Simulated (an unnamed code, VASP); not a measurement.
CuO: VASP beside the unnamed code

```
Cu O
1.0
     3.77571    0.00000    0.00000
     0.00000    3.77571    0.00000
     0.00000    0.00000    2.86866
Cu O
2 2
Direct
  0.50000 0.50000 0.50000
  0.00000 0.00000 0.00000
  0.00000 0.50000 0.50000
  0.50000 0.00000 0.50000
```

Alike in both runs: functional PBE; k mesh 6 × 6 × 4; occupations gaussian, width 0.1 eV; collinear spin.

The unnamed code relaxed the structure, and its values are those at the end. VASP's run is a single point on that final structure, the one shown.

|  | VASP | unnamed code |
| --- | --- | --- |
| version | VASP 6.6.1 | unnamed code |
| potentials or method | VASP PAW PBE potentials, release 64 (Cu, O) | scalar-relativistic, plane waves, PAW |
| plane-wave cutoff (eV) | 520 | 420 |
| valence electrons in the cell | 34 | 50 |

VASP gave:

* gap on the k mesh at the Fermi level (eV): none
* pressure (GPa): 0.6
* net moment per atom (μB): 0.22
* size of the moment on the site where the two differ most (μB): 0.39

**Question.** What did the unnamed code give for the same quantities?

**Answer.** gap on the k mesh at the Fermi level (eV): none; pressure (GPa): 0.0; net moment per atom (μB): 0.21; size of the moment on the site where the two differ most (μB): 0.40.

Site moments also hang on the region over which each program counts them. A gap of «none» marks a metal or a gap that the smearing closes. With one functional, cell and mesh, what is left measures potentials, basis and numerics. VASP's potentials hold 34 valence electrons a cell and the unnamed code's 50, so a difference there can come from the potentials and not from the codes. The unnamed code's warnings: seeded moment not kept.

The k mesh is coarse, so the values compare programs but aren't converged.

How long it took:

- unnamed code: 80 s of wall time on 1 thread of an Intel Xeon Platinum 8488C (Sapphire Rapids), started by `dft run input.yaml --threads 1 --pin off --max-ram 2560MiB --backend cpu --events-out ev --progress --plain --runs-dir out`.

Each run was timed once on a host shared with other jobs, which can slow it. The unnamed code's time covers its whole relaxation, of 10 steps. The unnamed code was a development build.
